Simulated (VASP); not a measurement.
A run of VASP 6.6.1:

Contents of POSCAR:

```
NbRu
1.0
    2.8800000000      0.0000000000      0.0000000000
    0.0000000000      2.8800000000      0.0000000000
    0.0000000000      0.0000000000      3.2448000000
Nb Ru
1 1
Direct
    0.0000000000      0.0000000000      0.0000000000
    0.5000000000      0.5000000000      0.5000000000
```

File INCAR.step1:

```
SYSTEM = NbRu
ALGO = Normal ; EDIFF = 1E-5
ENCUT = 550 ; GGA = PE
GGA_COMPAT = .False. ; ISMEAR = 0
LASPH = .True. ; LCHARG = .False.
LREAL = .False. ; LWAVE = .True.
NBANDS = 20 ; NELM = 120
PREC = Accurate ; SIGMA = 0.15
```

The input INCAR.step2:

```
SYSTEM = NbRu
ALGO = Normal ; EDIFF = 1E-6
ENCUT = 550 ; GGA_COMPAT = .False.
ISIF = 2 ; ISMEAR = 0
ISTART = 1 ; LASPH = .True.
LCHARG = .True. ; LELF = .True.
LMIXTAU = .True. ; LREAL = .False.
LVHAR = .True. ; LWAVE = .False.
METAGGA = R2SCAN ; NBANDS = 20
NELM = 120 ; PREC = Accurate
SIGMA = 0.15
```

Contents of KPOINTS:

```
k-points
0
Gamma
  16 16 14
  0 0 0
```

Potentials or basis: VASP PAW PBE potentials, release 64 (Nb_sv, Ru_pv).

The run is started by

```console
$ cat potpaw_PBE.64/Nb_sv/POTCAR potpaw_PBE.64/Ru_pv/POTCAR > POTCAR
$ cp INCAR.step1 INCAR
$ mpirun -np 1 vasp_std > vasp.out
$ cp INCAR.step2 INCAR
$ mpirun -np 1 vasp_std > vasp.out
```

Hardware: 1 thread of Oxide Virtual Turin-like Processor, on a shared host.

Estimate the wall time of this run.

Run time: 22 min on 1 thread of Oxide Virtual Turin-like Processor (shared host), peak memory 0.29 GiB. Counts: k points 360.
